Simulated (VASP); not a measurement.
# MgO (Fm-3m) in VASP: a series of runs, part 2 of 2

VASP 6.6.1. Earlier steps stand in the parts before.

**3. Single point, r2SCAN+rVV10**

This run uses another cell than the first one, of 9.59 Å³/atom.

Input file POSCAR:

```
MgO
1.0
    0.0000000000      2.1245000000      2.1245000000
    2.1245000000      0.0000000000      2.1245000000
    2.1245000000      2.1245000000      0.0000000000
Mg O
1 1
Direct
    0.0000000000      0.0000000000      0.0000000000
    0.5000000000      0.5000000000      0.5000000000
```

Input file INCAR.step1:

```
SYSTEM = MgO
PREC = Accurate
ENCUT = 660
ISMEAR = 0
SIGMA = 0.1
LREAL = .FALSE.
LASPH = .TRUE.
NELM = 120
NBANDS = 11
GGA = PE
ALGO = Normal
EDIFF = 1E-5
LWAVE = .TRUE.
LCHARG = .FALSE.
GGA_COMPAT = .FALSE.
```

Input file INCAR.step2:

```
SYSTEM = MgO
PREC = Accurate
ENCUT = 660
EDIFF = 1E-6
ISMEAR = 0
SIGMA = 0.1
LREAL = .FALSE.
LASPH = .TRUE.
NELM = 120
ALGO = Normal
ISIF = 2
LWAVE = .FALSE.
LCHARG = .TRUE.
METAGGA = R2SCAN
LMIXTAU = .TRUE.
LUSE_VDW = .TRUE.
IVDW_NL = 2
BPARAM = 11.95
CPARAM = 0.0093
LELF = .TRUE.
LVHAR = .TRUE.
NBANDS = 11
ISTART = 1
GGA_COMPAT = .FALSE.
```

Input file KPOINTS:

```
regular mesh
0
G
  8 8 8
  0 0 0
```

Potentials or basis: VASP PAW PBE potentials, release 64 (Mg, O).

Started as:

```
cat potpaw_PBE.64/Mg/POTCAR potpaw_PBE.64/O/POTCAR > POTCAR
cp INCAR.step1 INCAR
mpirun -np 1 vasp_std > vasp.out
cp INCAR.step2 INCAR
mpirun -np 1 vasp_std > vasp.out
```

OUTCAR:

```text
SYSTEM = MgO
   PREC = Accurate
   ENCUT = 660
   EDIFF = 1E-6
   ISMEAR = 0
   LREAL = .FALSE.
   LASPH = .TRUE.
   NELM = 120
   ISIF = 2
   METAGGA = R2SCAN
   IVDW_NL = 2
   BPARAM = 11.95
   ISTART = 1

 ion  position               nearest neighbor table
   1  0.000  0.000  0.000-   2 2.12   2 2.12   2 2.12   2 2.12   2 2.12   2 2.12
   2  0.500  0.500  0.500-   1 2.12   1 2.12   1 2.12   1 2.12   1 2.12   1 2.12

  LATTYP: Found a face centered cubic cell.
 ALAT       =     4.2490000000

  Lattice vectors:

 A1 = (   0.0000000000,   2.1245000000,   2.1245000000)
 A2 = (   2.1245000000,   0.0000000000,   2.1245000000)
 A3 = (   2.1245000000,   2.1245000000,   0.0000000000)

Analysis of symmetry for initial positions (statically):
=====================================================================
 Subroutine PRICEL returns:
 Original cell was already a primitive cell.

 Routine SETGRP: Setting up the symmetry group for a
 face centered cubic supercell.

 Subroutine GETGRP returns: Found 48 space group operations
 (whereof 48 operations were pure point group operations)
 out of a pool of 48 trial point group operations.
[... 176 lines left out ...]
      2       2.5727      2.00000
      3       2.5727      2.00000
      4       2.5727      2.00000
      5       7.8756      0.00000
      6      19.2147      0.00000
      7      19.2147      0.00000
      8      19.2147      0.00000
      9      23.2587      0.00000
     10      25.0420      0.00000
     11      25.0420      0.00000
[... 309 lines left out ...]
 k-point    24 :      -0.3750    0.2500    0.1250
  band No.  band energies     occupation
      1     -14.1705      2.00000
      2      -1.3354      2.00000
      3       0.6813      2.00000
      4       1.5986      2.00000
      5      12.9622      0.00000
      6      15.6101      0.00000
      7      16.8950      0.00000
      8      20.3135      0.00000
      9      23.9839      0.00000
     10      25.6642      0.00000
     11      29.8142      0.00000

 [... further k-points ...]

------------------------ aborting loop because EDIFF is reached ----------------------------------------

  FORCE on cell =-STRESS in cart. coord.  units (eV):
  Direction    XX          YY          ZZ          XY          YZ          ZX
  --------------------------------------------------------------------------------------
  -------------------------------------------------------------------------------------
  Total       -0.8747978     -0.8747978     -0.8747978     -0.0000000      0.0000000     -0.0000000
  in kB      -73.0832854    -73.0832854    -73.0832854     -0.0000000      0.0000000     -0.0000000
  external PRESSURE =     -73.0832854 kB  Pullay stress =       0.0000000 kB

 VOLUME and BASIS-vectors are now :
 -----------------------------------------------------------------------------
  energy-cutoff  :      660.00
  volume of cell :       19.18
      direct lattice vectors                 reciprocal lattice vectors
     0.000000000  2.124500000  2.124500000    -0.235349494  0.235349494  0.235349494
     2.124500000  0.000000000  2.124500000     0.235349494 -0.235349494  0.235349494
     2.124500000  2.124500000  0.000000000     0.235349494  0.235349494 -0.235349494

 POSITION                                       TOTAL-FORCE (eV/Angst)
 -----------------------------------------------------------------------------------
      0.00000      0.00000      0.00000         0.000000     -0.000000      0.000000
      2.12450      2.12450      2.12450        -0.000000      0.000000     -0.000000
 -----------------------------------------------------------------------------------
    total drift:                                0.000000      0.000000      0.000000

  FREE ENERGIE OF THE ION-ELECTRON SYSTEM (eV)
  ---------------------------------------------------
  free  energy   TOTEN  =       -15.8781029747 eV

  energy  without entropy=      -15.8781029747  energy(sigma->0) =      -15.87810297
```

OUTCAR.step1:

```text
SYSTEM = MgO
   PREC = Accurate
   ENCUT = 660
   ISMEAR = 0
   LREAL = .FALSE.
   LASPH = .TRUE.
[... 558 lines left out ...]
      0.00000      0.00000      0.00000        -0.000000      0.000000     -0.000000
      2.12450      2.12450      2.12450         0.000000     -0.000000      0.000000
 -----------------------------------------------------------------------------------
    total drift:                                0.000000      0.000000      0.000000

  FREE ENERGIE OF THE ION-ELECTRON SYSTEM (eV)
  ---------------------------------------------------
  free  energy   TOTEN  =       -11.9173374781 eV

  energy  without entropy=      -11.9173374781  energy(sigma->0) =      -11.91733748
```

Wall time 69 s (1 thread of Intel Xeon (Emerald Rapids), shared host); peak memory 0.27 GiB.

Results:

- Free energy: -15.8781 eV
- Pressure: -7.3 GPa
- Band gap on the k mesh: 5.30 eV

Caveat: the cell stands under tension; the PAW data sets were made with another functional, which shifts forces and pressure a little. r2SCAN opens gaps a little over a GGA but as a rule still falls short of measured ones.

**4. Single point, r2SCAN+rVV10**

Input file POSCAR:

```
MgO
1.0
    0.0000000000      2.0992219591      2.0992219591
    2.0992219591      0.0000000000      2.0992219591
    2.0992219591      2.0992219591      0.0000000000
Mg O
1 1
Direct
    0.0000000000      0.0000000000      0.0000000000
    0.5000000000      0.5000000000      0.5000000000
```

Input file INCAR.step1:

```
SYSTEM = MgO
PREC = Accurate
ENCUT = 660
ISMEAR = 0
SIGMA = 0.02
LREAL = .False.
LASPH = .True.
NELM = 120
NBANDS = 11
GGA = PE
ALGO = Normal
EDIFF = 1E-5
LWAVE = .True.
LCHARG = .False.
GGA_COMPAT = .False.
```

Input file INCAR.step2:

```
SYSTEM = MgO
PREC = Accurate
ENCUT = 660
EDIFF = 1E-6
ISMEAR = 0
SIGMA = 0.02
LREAL = .False.
LASPH = .True.
NELM = 120
ALGO = Normal
ISIF = 2
LWAVE = .False.
LCHARG = .True.
METAGGA = R2SCAN
LMIXTAU = .True.
LUSE_VDW = .True.
IVDW_NL = 2
BPARAM = 11.95
CPARAM = 0.0093
LELF = .True.
LVHAR = .True.
NBANDS = 11
ISTART = 1
GGA_COMPAT = .False.
```

Input file KPOINTS:

```
regular mesh
0
Gamma
  10 10 10
  0 0 0
```

Potentials or basis: VASP PAW PBE potentials, release 64 (Mg, O).

Started as:

```
cat potpaw_PBE.64/Mg/POTCAR potpaw_PBE.64/O/POTCAR > POTCAR
cp INCAR.step1 INCAR
mpirun -np 1 vasp_std > vasp.out
cp INCAR.step2 INCAR
mpirun -np 1 vasp_std > vasp.out
```

OUTCAR:

```text
SYSTEM = MgO
   PREC = Accurate
   ENCUT = 660
   EDIFF = 1E-6
   ISMEAR = 0
   LREAL = .False.
   LASPH = .True.
   NELM = 120
   ISIF = 2
   METAGGA = R2SCAN
   IVDW_NL = 2
   BPARAM = 11.95
   ISTART = 1

 ion  position               nearest neighbor table
   1  0.000  0.000  0.000-   2 2.10   2 2.10   2 2.10   2 2.10   2 2.10   2 2.10
   2  0.500  0.500  0.500-   1 2.10   1 2.10   1 2.10   1 2.10   1 2.10   1 2.10

  LATTYP: Found a face centered cubic cell.
 ALAT       =     4.1984439182

[... 528 lines left out ...]
------------------------ aborting loop because EDIFF is reached ----------------------------------------

  FORCE on cell =-STRESS in cart. coord.  units (eV):
  Direction    XX          YY          ZZ          XY          YZ          ZX
  --------------------------------------------------------------------------------------
  -------------------------------------------------------------------------------------
  Total       -0.2008494     -0.2008494     -0.2008494      0.0000000      0.0000000      0.0000000
  in kB      -17.3930578    -17.3930578    -17.3930578      0.0000000      0.0000000      0.0000000
  external PRESSURE =     -17.3930578 kB  Pullay stress =       0.0000000 kB

 VOLUME and BASIS-vectors are now :
 -----------------------------------------------------------------------------
  energy-cutoff  :      660.00
  volume of cell :       18.50
      direct lattice vectors                 reciprocal lattice vectors
     0.000000000  2.099221959  2.099221959    -0.238183484  0.238183484  0.238183484
     2.099221959  0.000000000  2.099221959     0.238183484 -0.238183484  0.238183484
     2.099221959  2.099221959  0.000000000     0.238183484  0.238183484 -0.238183484

 POSITION                                       TOTAL-FORCE (eV/Angst)
 -----------------------------------------------------------------------------------
      0.00000      0.00000      0.00000        -0.000000      0.000000      0.000000
      2.09922      2.09922      2.09922         0.000000     -0.000000     -0.000000
 -----------------------------------------------------------------------------------
    total drift:                                0.000000      0.000000      0.000000

  FREE ENERGIE OF THE ION-ELECTRON SYSTEM (eV)
  ---------------------------------------------------
  free  energy   TOTEN  =       -15.8957858982 eV

  energy  without entropy=      -15.8957858982  energy(sigma->0) =      -15.89578590
```

OUTCAR.step1:

```text
SYSTEM = MgO
   PREC = Accurate
   ENCUT = 660
   ISMEAR = 0
   LREAL = .False.
   LASPH = .True.
[... 558 lines left out ...]
      0.00000      0.00000      0.00000         0.000000     -0.000000     -0.000000
      2.09922      2.09922      2.09922        -0.000000      0.000000      0.000000
 -----------------------------------------------------------------------------------
    total drift:                                0.000000      0.000000      0.000000

  FREE ENERGIE OF THE ION-ELECTRON SYSTEM (eV)
  ---------------------------------------------------
  free  energy   TOTEN  =       -11.9058545489 eV

  energy  without entropy=      -11.9058545489  energy(sigma->0) =      -11.90585455
```

Wall time 91 s (1 thread of Intel Xeon 8481C, shared host); peak memory 0.26 GiB.

What came out:

- Free energy: -15.8958 eV
- Pressure: -1.7 GPa
- Band gap on the k mesh: 5.66 eV

Caveat: the PAW data sets were made with another functional, which shifts forces and pressure a little.
